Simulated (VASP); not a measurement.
# W8AuC8 in VASP: single point with PBEsol

Aim: the single point of W8AuC8 with PBEsol.

Everything below comes from runs of VASP 6.6.1. Logs are shortened: lines on timing, memory, paths and dates and some standing lists are left out, and cuts for length are marked.

### 1 The cell of the first run

The cell holds a slab with vacuum, 17 atoms: a = 5.710 Å, b = 5.710 Å, c = 15.205 Å, α = 90.00°, β = 90.00°, γ = 120.00°.

### 2 Single point, PBEsol

Input file INCAR:

```
SYSTEM = W8AuC8
PREC = Accurate
ENCUT = 520
EDIFF = 1E-6
ISMEAR = 0
SIGMA = 0.1
LREAL = Auto
LASPH = .TRUE.
NELM = 120
ALGO = Normal
ISIF = 2
LWAVE = .FALSE.
LCHARG = .FALSE.
GGA = PS
NBANDS = 96
GGA_COMPAT = .FALSE.
NELMDL = -8
```

Input file KPOINTS:

```
regular mesh
0
G
  5 5 1
  0 0 0
```

Input file POSCAR:

```
W8AuC8
1.0
    5.7102600000      0.0000000000      0.0000000000
   -2.8551300000      4.9452300000      0.0000000000
    0.0000000000      0.0000000000     15.2045300000
W C Au
8 8 1
Direct
    0.0000000000      0.0000000000      0.0657698725
   -0.0005209913     -0.0001071740      0.2540873674
    0.0000000000      0.5000000000      0.0657698725
   -0.0011753745      0.4994348089      0.2541591223
    0.5000000000      0.0000000000      0.0657698725
    0.5008774338      0.0014519042      0.2527275095
    0.5000000000      0.5000000000      0.0657698725
    0.5007174891      0.4989674899      0.2521195328
    0.3329981897      0.1663627374      0.1521712937
    0.3379821491      0.1688259191      0.3269273039
    0.3330823043      0.6664759779      0.1537889695
    0.3348753582      0.6677669188      0.3343649557
    0.8332362404      0.1671204373      0.1527881493
    0.8335875865      0.1665055013      0.3286680351
    0.8331864064      0.6662523280      0.1527551328
    0.8329347624      0.6667661565      0.3288761310
    0.4480902710      0.6882709197      0.4547847911
```

Potentials or basis: VASP PAW PBE potentials, release 64 (W_sv, C, Au_sv_GW).

On the command line:

```
$ cat potpaw_PBE.64/W_sv/POTCAR potpaw_PBE.64/C/POTCAR potpaw_PBE.64/Au_sv_GW/POTCAR > POTCAR
$ mpirun -np 1 vasp_std > vasp.out
```

OUTCAR:

```text
SYSTEM = W8AuC8
   PREC = Accurate
   ENCUT = 520
   EDIFF = 1E-6
   ISMEAR = 0
   LREAL = Auto
   LASPH = .TRUE.
   NELM = 120
   ISIF = 2
   GGA = PS
   NELMDL = -8

 ion  position               nearest neighbor table
   1  0.000  0.000  0.066-   9 2.11  15 2.11  13 2.12   7 2.86   3 2.86   3 2.86   7 2.86   5 2.86
                             5 2.86   2 2.86
   2  0.999  1.000  0.254-  14 2.00  16 2.00  10 2.01  13 2.26  15 2.26   9 2.26   6 2.85   4 2.85
                             8 2.85   4 2.86   8 2.86   6 2.86   1 2.86
   3  0.000  0.500  0.066-  13 2.11  15 2.11  11 2.12   5 2.86   1 2.86   1 2.86   5 2.86   7 2.86
                             7 2.86   4 2.86
   4  0.999  0.499  0.254-  14 2.00  16 2.00  12 2.06  11 2.25  13 2.25  15 2.25   8 2.84   6 2.84
                             2 2.85   2 2.86   3 2.86   6 2.87   8 2.87
   5  0.500  0.000  0.066-   9 2.11  13 2.11  11 2.12   6 2.84   7 2.86   3 2.86   7 2.86   3 2.86
                             1 2.86   1 2.86
   6  0.501  0.001  0.253-  10 1.99  14 2.01  12 2.06  11 2.24  13 2.24   9 2.25   8 2.84   5 2.84
                             4 2.84   2 2.85   2 2.86   4 2.87   8 2.87
   7  0.500  0.500  0.066-   9 2.11  15 2.11  11 2.12   8 2.83   1 2.86   5 2.86   5 2.86   1 2.86
                             3 2.86   3 2.86
   8  0.501  0.499  0.252-  10 1.99  16 2.02  12 2.07  11 2.23  15 2.23   9 2.24   7 2.83   6 2.84
                             4 2.84   2 2.85   2 2.86   4 2.87   6 2.87  17 3.33
   9  0.333  0.166  0.152-   1 2.11   5 2.11   7 2.11   8 2.24   6 2.25   2 2.26
  10  0.338  0.169  0.327-   6 1.99   8 1.99   2 2.01
  11  0.333  0.666  0.154-   3 2.12   7 2.12   5 2.12   8 2.23   6 2.24   4 2.25
  12  0.335  0.668  0.334-  17 1.93   4 2.06   6 2.06   8 2.07
  13  0.833  0.167  0.153-   3 2.11   5 2.11   1 2.12   6 2.24   4 2.25   2 2.26
  14  0.834  0.167  0.329-   2 2.00   4 2.00   6 2.01
  15  0.833  0.666  0.153-   3 2.11   7 2.11   1 2.11   8 2.23   4 2.25   2 2.26
  16  0.833  0.667  0.329-   4 2.00   2 2.00   8 2.02
  17  0.448  0.688  0.455-  12 1.93   8 3.33

  LATTYP: Found a hexagonal cell.
 ALAT       =     5.7102600000
 C/A-ratio  =     2.6626686000

  Lattice vectors:

 A1 = (   5.7102600000,   0.0000000000,   0.0000000000)
 A2 = (  -2.8551300000,   4.9452300000,   0.0000000000)
 A3 = (   0.0000000000,   0.0000000000,  15.2045300000)

Analysis of symmetry for initial positions (statically):
=====================================================================
 Subroutine PRICEL returns:
 Original cell was already a primitive cell.

 Routine SETGRP: Setting up the symmetry group for a
 hexagonal supercell.

 Subroutine GETGRP returns: Found  1 space group operations
 (whereof  1 operations were pure point group operations)
 out of a pool of 24 trial point group operations.

The static configuration has the point symmetry C_1 .

Analysis of symmetry for dynamics (positions and initial velocities):
=====================================================================
 Subroutine PRICEL returns:
 Original cell was already a primitive cell.

 Routine SETGRP: Setting up the symmetry group for a
 hexagonal supercell.

 Subroutine GETGRP returns: Found  1 space group operations
 (whereof  1 operations were pure point group operations)
 out of a pool of 24 trial point group operations.

The dynamic configuration has the point symmetry C_1 .

 Subroutine INISYM returns: Found  1 space group operations
 (whereof  1 operations are pure point group operations),
 and found     1 'primitive' translations

----------------------------------------------------------------------------------------

                                     Primitive cell

  volume of cell :     429.3539

  direct lattice vectors                    reciprocal lattice vectors
     5.710260000  0.000000000  0.000000000     0.175123374  0.101107532  0.000000000
    -2.855130000  4.945230000  0.000000000     0.000000000  0.202215064  0.000000000
     0.000000000  0.000000000 15.204530000     0.000000000  0.000000000  0.065769873

  length of vectors
     5.710260000  5.710259808 15.204530000     0.202215057  0.202215064  0.065769873

  position of ions in fractional coordinates (direct lattice)
     0.000000000  0.000000000  0.065769872
     0.999479009  0.999892826  0.254087367
     0.000000000  0.500000000  0.065769872
     0.998824625  0.499434809  0.254159122
     0.500000000  0.000000000  0.065769872
     0.500877434  0.001451904  0.252727509
[... 9 lines left out ...]
     0.832934762  0.666766157  0.328876131
     0.448090271  0.688270920  0.454784791

  ion indices of the primitive-cell ions
   primitive index   ion index
                 1           1
                 2           2
                 3           3
                 4           4
                 5           5
                 6           6
[... 9 lines left out ...]
                16          16
                17          17

----------------------------------------------------------------------------------------

 KPOINTS: regular mesh

Automatic generation of k-mesh.
 Grid dimensions read from file:
 generate k-points for:    5    5    1

 Generating k-lattice:

  Cartesian coordinates                     Fractional coordinates (reciprocal lattice)
     0.035024675  0.020221506  0.000000000     0.200000000  0.000000000  0.000000000
     0.000000000  0.040443013  0.000000000     0.000000000  0.200000000  0.000000000
     0.000000000  0.000000000  0.065769873     0.000000000  0.000000000  1.000000000

  Length of vectors
     0.040443011  0.040443013  0.065769873

  Shift w.r.t. Gamma in fractional coordinates (k-lattice)
     0.000000000  0.000000000  0.000000000

 Subroutine IBZKPT returns following result:
 ===========================================

 Found     13 irreducible k-points:

 Following reciprocal coordinates:
            Coordinates               Weight
  0.000000  0.000000  0.000000      1.000000
  0.200000  0.000000  0.000000      2.000000
  0.000000  0.200000  0.000000      2.000000
 -0.200000  0.200000  0.000000      2.000000
  0.400000  0.000000  0.000000      2.000000
  0.000000  0.400000  0.000000      2.000000
 -0.400000  0.400000  0.000000      2.000000
  0.200000  0.200000  0.000000      2.000000
 -0.200000  0.400000  0.000000      2.000000
 -0.400000  0.200000  0.000000      2.000000
  0.400000  0.200000  0.000000      2.000000
 -0.200000 -0.400000  0.000000      2.000000
  0.400000  0.400000  0.000000      2.000000
   k-points           NKPTS =     13   k-points in BZ     NKDIM =     13   number of bands    NBANDS=     96
   number of dos      NEDOS =    301   number of ions     NIONS =     17
   total plane-waves  NPLWV = 211680
   dimension x,y,z NGX =    42 NGY =   42 NGZ =  120
   dimension x,y,z NGXF=    84 NGYF=   84 NGZF=  240
   ions per type =               8   8   1
   NGX,Y,Z   is equivalent  to a cutoff of  12.23, 12.23, 13.12 a.u.
   NGXF,Y,Z  is equivalent  to a cutoff of  24.46, 24.46, 26.24 a.u.
 SYSTEM =  W8AuC8
   PREC   = accura    normal or accurate (medium, high low for compatibility)
   ISTART =      0    job   : 0-new  1-cont  2-samecut
   ICHARG =      2    charge: 1-file 2-atom 10-const
   ISPIN  =      1    spin polarized calculation?
   LNONCOLLINEAR =      F non collinear calculations
   LSORBIT =      F    spin-orbit coupling
   LASPH  =      T    aspherical Exc in radial PAW
   ENCUT  =  520.0 eV  38.22 Ry    6.18 a.u.  10.62 10.62 28.27*2*pi/ulx,y,z
   NELM   =    120;   NELMIN=  2; NELMDL= -8     # of ELM steps
   EDIFF  = 0.1E-05   stopping-criterion for ELM
   LREAL  =      T    real-space projection
   EDIFFG = 0.1E-04   stopping-criterion for IOM
   NSW    =      0    number of steps for IOM
   IBRION =     -1    ionic relax: 0-MD 1-quasi-New 2-CG
   NFREE  =      0    steps in history (QN), initial steepest desc. (CG)
   ISIF   =      2    stress and relaxation
   ISYM   =      2    0-nonsym 1-usesym 2-fastsym
   POTIM  = 0.5000    time-step for ionic-motion
   TEBEG  =    0.0;   TEEND  =   0.0 temperature during run
   PSTRESS=    0.0 pullay stress
   NELECT =     163.0000    total number of electrons
   NUPDOWN=      -1.0000    fix difference up-down
   EMIN   =  10.00;   EMAX   =-10.00  energy-range for DOS
   EFERMI =   0.00;   METHOD = LEGACY
   ISMEAR =     0;   SIGMA  =   0.10  broadening in eV -4-tet -1-fermi 0-gaus
   EFERMI_NEDOS =   21; number of points for ismear=-14 and -15
   IALGO  =     38    algorithm
   IMIX   =      4    mixing-type and parameters
     AMIX     =   0.40;   BMIX     =  1.00
     AMIX_MAG =   1.60;   BMIX_MAG =  1.00
  volume/ion in A,a.u.               =      25.26       170.44
  Fermi-wavevector in a.u.,A,eV,Ry     =   1.185402  2.240085 19.118599  1.405177
  Thomas-Fermi vector in A             =   2.321596
   LORBIT       =      0    0 simple, 1 ext, 2 COOP (PROOUT), +10 PAW based schemes
   GGA     = PS    functional components
   LHFCALC =     F    Hartree Fock is set to
   AEXX    =    0.0000 exact exchange contribution
   IVDW    =     0    specifies the selected vdW correction
   LEPSILON=     F    determine dielectric tensor
   LRPA    =     F    only Hartree local field effects (RPA)
 non-spin polarized calculation
 Gauss-broadening in eV      SIGMA  =   0.10
  energy-cutoff  :      520.00
  volume of cell :      429.35
 maximum number of plane-waves:     11613
   NGX = 21   NGY = 21   NGZ = 57

 number of electron     163.0000006 magnetization

 Free energy of the ion-electron system (eV)
  ---------------------------------------------------
  ext. energy  EPLUGINS =         0.00000000
  ---------------------------------------------------
  free energy    TOTEN  =      -174.49184041 eV

  energy without entropy =     -174.45631704  energy(sigma->0) =     -174.47407872

 E-fermi :   1.6839     XC(G=0):  -7.3103

 val. band max:        1.5802393337   @ k =   0.2000   0.0000   0.0000
 cond. band min:       1.7109493617   @ k =  -0.2000   0.2000   0.0000
 fundamental gap:      0.1307100279
 Fermi energy:         1.6838718662

 k-point     1 :       0.0000    0.0000    0.0000
  band No.  band energies     occupation
      1    -103.0263      2.00000
      2     -72.1889      2.00000
      3     -72.1313      2.00000
      4     -72.1199      2.00000
      5     -72.1172      2.00000
      6     -72.1131      2.00000
[... 85 lines left out ...]
     92       4.1084      0.00000
     93       4.7949      0.00000

 k-point     2 :       0.2000    0.0000    0.0000
  band No.  band energies     occupation
      1    -103.0263      2.00000
      2     -72.1821      2.00000
      3     -72.1264      2.00000
      4     -72.1246      2.00000
      5     -72.1172      2.00000
      6     -72.1141      2.00000
[... 1045 lines left out ...]
     92       3.9640      0.00000
     93       3.9734      0.00000

 k-point    13 :       0.4000    0.4000    0.0000
  band No.  band energies     occupation
      1    -103.0263      2.00000
      2     -72.1516      2.00000
      3     -72.1482      2.00000
      4     -72.1318      2.00000
      5     -72.1111      2.00000
      6     -72.1047      2.00000
[... 85 lines left out ...]
     92       3.9611      0.00000
     93       3.9712      0.00000
 [bands above 93 left out]

------------------------ aborting loop because EDIFF is reached ----------------------------------------

  FORCE on cell =-STRESS in cart. coord.  units (eV):
  Direction    XX          YY          ZZ          XY          YZ          ZX
  --------------------------------------------------------------------------------------
  -------------------------------------------------------------------------------------
  Total       13.7405227     14.2808776      1.0790574     -0.4529760     -0.0162880      0.0095543
  in kB       51.2741487     53.2905377      4.0266116     -1.6903258     -0.0607803      0.0356527
  external PRESSURE =      36.1970993 kB  Pullay stress =       0.0000000 kB

 VOLUME and BASIS-vectors are now :
 -----------------------------------------------------------------------------
  energy-cutoff  :      520.00
  volume of cell :      429.35
      direct lattice vectors                 reciprocal lattice vectors
     5.710260000  0.000000000  0.000000000     0.175123374  0.101107532  0.000000000
    -2.855130000  4.945230000  0.000000000     0.000000000  0.202215064  0.000000000
     0.000000000  0.000000000 15.204530000     0.000000000  0.000000000  0.065769873

 POSITION                                       TOTAL-FORCE (eV/Angst)
 -----------------------------------------------------------------------------------
      0.00000      0.00000      1.00000        -0.014722     -0.004950     -0.052642
      2.85246      4.94470      3.86328        -0.002501      0.000779     -0.034343
     -1.42756      2.47261      1.00000         0.066966      0.043762      0.064813
      4.27760      2.46982      3.86437         0.017515      0.013074     -0.031796
      2.85513      0.00000      1.00000         0.021261     -0.093132     -0.117169
      2.85599      0.00718      3.84260         0.005035     -0.022092     -0.028043
[... 9 lines left out ...]
      2.85257      3.29731      5.00041        -0.002377      0.001888      0.106191
      0.59361      3.40366      6.91479         0.008919     -0.003331      0.048255
 -----------------------------------------------------------------------------------
    total drift:                               -0.013363     -0.011006     -0.003731

  FREE ENERGIE OF THE ION-ELECTRON SYSTEM (eV)
  ---------------------------------------------------
  free  energy   TOTEN  =      -174.4918404055 eV

  energy  without entropy=     -174.4563170434  energy(sigma->0) =     -174.47407872
```

Wall time 41 min (1 thread of Intel Xeon Platinum 8259CL at 2.50GHz (Skylake/Cascade Lake), shared host); peak memory 0.69 GiB.

Results:

```
Free energy            : -174.4918 eV
Largest force          : 0.171 eV/Å
Band gap on the k mesh : zero (an odd number of electrons rules out a gap without spin polarisation)
```

Forces in eV/Å, atoms in the order of the input:
```
W   -0.015 -0.005 -0.053
W   -0.003  0.001 -0.034
W    0.067  0.044  0.065
W    0.018  0.013 -0.032
W    0.021 -0.093 -0.117
W    0.005 -0.022 -0.028
W   -0.068  0.058 -0.146
W   -0.011  0.014 -0.036
C   -0.003 -0.002 -0.005
C    0.003 -0.003  0.106
C   -0.002 -0.002  0.000
C   -0.023  0.000  0.023
C    0.002  0.002 -0.003
C    0.000 -0.005  0.108
C    0.001  0.001 -0.002
C   -0.002  0.002  0.106
Au   0.009 -0.003  0.048
```

Caveat: there is no dipole correction, which matters where the two faces differ; the PAW data sets were made with another functional, which shifts forces and pressure a little; spin-orbit coupling is left out, which moves the levels of the heavy elements; an odd number of electrons without spin polarisation forces a metal; a magnetic or distorted state may lie lower.

The gap in the log of VASP goes by the Fermi energy; the results here count the filled bands.